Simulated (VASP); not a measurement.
A run of VASP 6.6.1:

Contents of POSCAR:

```
TiCo2
1.0
    0.0000000000      3.3436872424      3.3436872424
    3.3436872424      0.0000000000      3.3436872424
    3.3436872424      3.3436872424      0.0000000000
Ti Co
2 4
Direct
    0.5000000000      0.5000000000      0.5000000000
    0.7500000000      0.7500000000      0.7500000000
    0.1250000000      0.1250000000      0.1250000000
    0.6250000000      0.1250000000      0.1250000000
    0.1250000000      0.1250000000      0.6250000000
    0.1250000000      0.6250000000      0.1250000000
```

INCAR.step1

```
  PREC = Accurate
  ENCUT = 660
  ISMEAR = 0
  SIGMA = 0.1
  LREAL = False
  LASPH = True
  NELM = 200
  ISPIN = 2
  MAGMOM = -0.71 -0.71 1.69 1.69 1.69 1.69
  LMAXMIX = 4
  NBANDS = 43
  GGA = PE
  ALGO = Normal
  EDIFF = 1E-5
  LWAVE = True
  LCHARG = False
  GGA_COMPAT = False
```

The input INCAR.step2:

```
  PREC = Accurate
  ENCUT = 660
  EDIFF = 1E-6
  ISMEAR = 0
  SIGMA = 0.1
  LREAL = False
  LASPH = True
  NELM = 200
  ALGO = Normal
  ISIF = 2
  LWAVE = False
  LCHARG = True
  ISPIN = 2
  MAGMOM = -0.71 -0.71 1.69 1.69 1.69 1.69
  LORBIT = 11
  LMAXMIX = 4
  METAGGA = R2SCAN
  LMIXTAU = True
  LELF = True
  LVHAR = True
  NBANDS = 43
  ISTART = 1
  GGA_COMPAT = False
```

Contents of KPOINTS:

```
Automatic mesh
0
Gamma
  10 10 10
```

Potentials or basis: VASP PAW PBE potentials, release 64 (Ti_sv, Co).

The run is started by

```console
$ cat potpaw_PBE.64/Ti_sv/POTCAR potpaw_PBE.64/Co/POTCAR > POTCAR
$ cp INCAR.step1 INCAR
$ mpirun -np 1 vasp_std > vasp.out
$ cp INCAR.step2 INCAR
$ mpirun -np 1 vasp_std > vasp.out
```

Hardware: 1 thread of Oxide Virtual Turin-like Processor, with other jobs on the host.

Task: How long does it take, and how much memory?

Result: It took 79 min on 1 thread of Oxide Virtual Turin-like Processor, on a shared host, peak memory 0.5 GiB. Counts: k points 47.
